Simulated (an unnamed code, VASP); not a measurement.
## Two plane-wave programs on As

Contents of INCAR:

```
SYSTEM = As
PREC = Accurate
ENCUT = 500
EDIFF = 1E-6
ISMEAR = 0
SIGMA = 0.6
LREAL = .FALSE.
LASPH = .TRUE.
NELM = 120
ALGO = Normal
ISIF = 2
LWAVE = .FALSE.
LCHARG = .FALSE.
GGA = CA
NBANDS = 12
GGA_COMPAT = .FALSE.
```

Contents of KPOINTS:

```
regular mesh
0
G
  10 10 10
  0 0 0
```

File POSCAR:

```
As
1.0
    1.8799878575      1.0854114956      3.3276505507
   -1.8799878575      1.0854114956      3.3276505507
    0.0000000000     -2.1708229912      3.3276505507
As
2
Direct
    0.7695128170      0.7695128170      0.7695128170
    0.2304871830      0.2304871830      0.2304871830
```

Input for the unnamed code:

```yaml
crystal:
  lattice:
    - [1.8799878575, 1.0854114956, 3.3276505507]
    - [-1.8799878575, 1.0854114956, 3.3276505507]
    - [0.0, -2.1708229912, 3.3276505507]
  atoms:
    - { symbol: As, position: [0.769512817, 0.769512817, 0.769512817] }
    - { symbol: As, position: [0.230487183, 0.230487183, 0.230487183] }
hamiltonian:
  xc: lda
  pseudopotentials:
    kind: paw
    paw:
      As: "pseudopotentials/As.paw"
basis:
  ecutwfc: 420
  fft_grid_basis: typed
kpoints:
  mp_grid: { grid: [10, 10, 10], shift: [0, 0, 0] }
magnetization:
  spin_polarized: false
scf:
  occupations: { method: gaussian, width: 0.6 }
  lower_state_search: "off"
output:
  stress: true
```

Alike in both runs: task single point; functional LDA; k mesh 10 × 10 × 10; occupations gaussian, width 0.6 eV; no spin polarisation.

```csv
,VASP,unnamed code
version,VASP 6.6.1,unnamed code
potentials or method,"VASP PAW LDA potentials, release 64 (As), cutoff 500 eV","plane waves (420 eV) with PAW, scalar-relativistic"
valence electrons in the cell,10,30
```

The unnamed code gave:

| Item | Value |
| --- | --- |
| pressure (GPa) | 0.0 |
| traceless stress, the component that is largest in VASP (GPa) | 0.27 |

Task: What did VASP give for the same quantities?

Result: Pressure (GPa): 0.5; traceless stress, the component that is largest in VASP (GPa): 0.16.

LDA's correlation is that of Perdew and Zunger in VASP and of Perdew and Wang (1992) in the unnamed code. VASP's potentials hold 10 valence electrons a cell and the unnamed code's 30, so a difference there can come from the potentials and not from the codes.

How long it took:

- unnamed code: 2.4 s of wall time on 2 threads of an Arm Neoverse V1, started by `dft run input.yaml --threads 2 --pin off --max-ram 5120MiB --backend cpu --events-out ev --progress --plain --runs-dir out`.

Each time is that of a single run on a shared host, so it is rough. A run may also have computed things that aren't shown. The unnamed code was a development build.
